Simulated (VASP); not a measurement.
Input of a VASP 6.6.1 run:

The input INCAR:

```
SYSTEM = Ga
  ALGO = Normal
  EDIFF = 1E-8
  ENCUT = 520
  ISIF = 2
  ISMEAR = -1
  ISYM = 0
  LASPH = .TRUE.
  LCHARG = .FALSE.
  LEFG = .TRUE.
  LREAL = .FALSE.
  LWAVE = .FALSE.
  NBANDS = 12
  NELM = 100
  PREC = Accurate
  SIGMA = 0.05
```

KPOINTS

```
k-points
0
G
  14 14 16
  0 0 0
```

The input POSCAR:

```
Ga
1.0
   -1.4040000000      1.4040000000      2.2067100000
    1.4040000000     -1.4040000000      2.2067100000
    1.4040000000      1.4040000000     -2.2067100000
Ga
1
Direct
    0.0000000000      0.0000000000      0.0000000000
```

Potentials or basis: VASP PAW LDA potentials, release 64 (Ga_d).

The run is started by

```sh
$ cat potpaw_LDA.64/Ga_d/POTCAR > POTCAR
$ mpirun -np 1 vasp_std > vasp.out
```

Q: What does it give for the band gap on the k mesh?

A: Zero (an odd number of electrons rules out a gap without spin polarisation).

Q: Predict the pressure.

A: -1.0 GPa.

Stress tensor (GPa, compression positive):
```
-1.01 -0.09  0.10
-0.09 -1.01  0.10
 0.10  0.10 -0.95
```

Caveat: the cell differs from its parent crystal (zz strain of -1 %); without QUAD_EFG the Cq values of the log hold for a quadrupole moment of 1 mb, not for the nuclei.

The VASP run behind this took 2 min of wall time on one MPI rank of Intel Xeon Platinum 8488C (Sapphire Rapids). The host was shared with other jobs, which can slow a run.
